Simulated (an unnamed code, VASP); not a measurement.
ZnS: VASP beside the unnamed code

```
Zn S
1.0
     3.84629    0.00000    0.00000
    -1.92314    3.33098    0.00000
     0.00000    0.00000    6.30326
Zn S
2 2
Direct
  0.33333 0.66667 0.00520
  0.66667 0.33333 0.50520
  0.33333 0.66667 0.37980
  0.66667 0.33333 0.87980
```

Alike in both runs: functional PBE; k mesh 6 × 6 × 4; occupations gaussian, width 0.05 eV; no spin polarisation.

The unnamed code relaxed the structure, and its values are those at the end. VASP's run is a single point on that final structure, the one shown.

|  | VASP | unnamed code |
| --- | --- | --- |
| version | VASP 6.6.1 | unnamed code |
| potentials or method | VASP PAW PBE potentials, release 64 (Zn, S) | scalar-relativistic, plane waves, PAW |
| plane-wave cutoff (eV) | 500 | 420 |
| valence electrons in the cell | 36 | 36 |

```csv
,VASP,unnamed code,unnamed code less VASP
gap on the k mesh at the Fermi level (eV),2.08,2.08,-0.003
least direct gap on the mesh (eV),2.08,2.08,-0.003
pressure (GPa),0.1,0.0,-0.14
```

Time and hardware:

|  | VASP | unnamed code |
| --- | --- | --- |
| wall time | not given | 37 s |
| run on | 1 core | 1 thread |
| processor | AMD EPYC 9R45 (Zen 5) | Intel Xeon at 2.5 GHz (Skylake/Cascade Lake) |
| launch command | `mpirun -np 1 vasp_std > vasp.out` | `dft run input.yaml --threads 1 --pin off --max-ram 2560MiB --backend cpu --events-out ev --progress --plain --runs-dir out` |

Each time is that of a single run on a shared host, so it is rough. The unnamed code's time covers its whole relaxation, of 5 steps. The unnamed code was a development build.
